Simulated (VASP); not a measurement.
## HoHgF4: relaxation of cell and atoms with PBE

The system is HoHgF4.

```
CELL_PARAMETERS angstrom
4.04816 -4.27109 0.00000
4.04816 4.27109 0.00000
0.00000 0.00000 3.47765
ATOMIC_POSITIONS crystal
Ho 0.00000 0.00000 0.00000
Hg 0.50000 0.50000 0.50000
F 0.73577 0.73577 0.00000
F 0.84253 0.15747 0.50000
F 0.15747 0.84253 0.50000
F 0.26423 0.26423 0.00000
```

The cell was generated, and may not be a known phase.

| Property | Result |
| --- | --- |
| Program | VASP 6.6.1 |
| Task | relaxation of cell and atoms |
| Functional | PBE |
| Potentials or basis | VASP PAW PBE potentials, release 64 (Ho_3, Hg, F), 4f in core |
| Cutoff | 600 eV |
| k mesh | 6 × 6 × 12 |
| Occupations | gaussian, width 0.1 eV |
| Spin | no spin polarisation |
| Dipole correction | no |
| Further INCAR settings | ALGO = Normal; EDIFF = 1e-07; IBRION = 2; EDIFFG = -0.01; NSW = 100; ISIF = 3 |

* Relaxed volume: 20.23 Å³/atom
* Relaxed cell: a = 5.900 Å, b = 5.900 Å, c = 3.492 Å, α = 90.00°, β = 90.00°, γ = 93.06°
* Space group after relaxing (to 0.1 Å): Cmmm (No. 65)
* Energy gained by relaxing: 0.7 meV/atom
* Ionic steps: 6
* Pressure after relaxing: 0.0 GPa
* Largest force after relaxing: 0.010 eV/Å
* Band gap on the k mesh: zero (an odd number of electrons rules out a gap without spin polarisation)

Forces on the atoms (eV/Å):
```
Ho   0.000  0.000  0.000
Hg   0.000  0.000  0.000
F   -0.010  0.000  0.000
F    0.000 -0.003  0.000
F    0.000  0.003  0.000
F    0.010  0.000  0.000
```

Step by step:
```csv
step,energy change (eV),largest force (eV/Å),pressure (GPa),volume (Å³)
1,0.0000,0.1407,0.79,120.26
2,-0.0029,0.0682,-0.40,122.00
3,-0.0041,0.0089,0.00,121.39
4,-0.0041,0.0110,-0.03,121.41
5,-0.0041,0.0111,-0.02,121.41
6,-0.0041,0.0096,-0.01,121.38
```

Final structure:
```
CELL_PARAMETERS angstrom
4.05910 -4.28172 0.00000
4.05910 4.28172 0.00000
0.00000 0.00000 3.49184
ATOMIC_POSITIONS crystal
Ho 0.00000 0.00000 0.00000
Hg 0.50000 0.50000 0.50000
F 0.73522 0.73522 0.00000
F 0.84197 0.15803 0.50000
F 0.15803 0.84197 0.50000
F 0.26478 0.26478 0.00000
```

Levels at points of the mesh, in eV from the Fermi level:
| k point | band 22 | band 23 | band 24 | band 25 | band 26 | band 27 | band 28 | band 29 |
| --- | --- | --- | --- | --- | --- | --- | --- | --- |
| (0.00, 0.00, 0.00) | -3.43 | -3.21 | -2.95 | -1.03 | 4.24 | 5.18 | 5.72 | 6.08 |
| (0.50, 0.00, 0.00) | -3.35 | -3.31 | -2.80 | -0.34 | 3.68 | 4.74 | 5.53 | 6.13 |
| (0.50, 0.50, 0.00) | -3.47 | -3.18 | -2.95 | -0.78 | 4.50 | 4.55 | 5.11 | 5.87 |
| (0.00, 0.00, 0.50) | -3.65 | -3.22 | -2.70 | 0.94 | 3.98 | 5.17 | 5.31 | 5.91 |
| (0.50, 0.00, 0.50) | -3.47 | -3.47 | -3.37 | 0.86 | 4.71 | 5.17 | 5.34 | 5.41 |
| (0.50, 0.50, 0.50) | -3.52 | -3.30 | -2.70 | 0.92 | 4.48 | 5.23 | 5.29 | 5.84 |

It took 16 min on 1 thread of AMD EPYC 9R14 (Zen 4), on a shared host, peak memory 0.48 GiB.

Caveat: spin-orbit coupling is left out, which moves the levels of the heavy elements; the 4f electrons are frozen in the core, so they carry no moment and show no levels; an odd number of electrons without spin polarisation forces a metal; a magnetic or distorted state may lie lower; the run has no spin polarisation. Spin polarisation is off, so any magnetic state and its effect on volume and gap are missing.
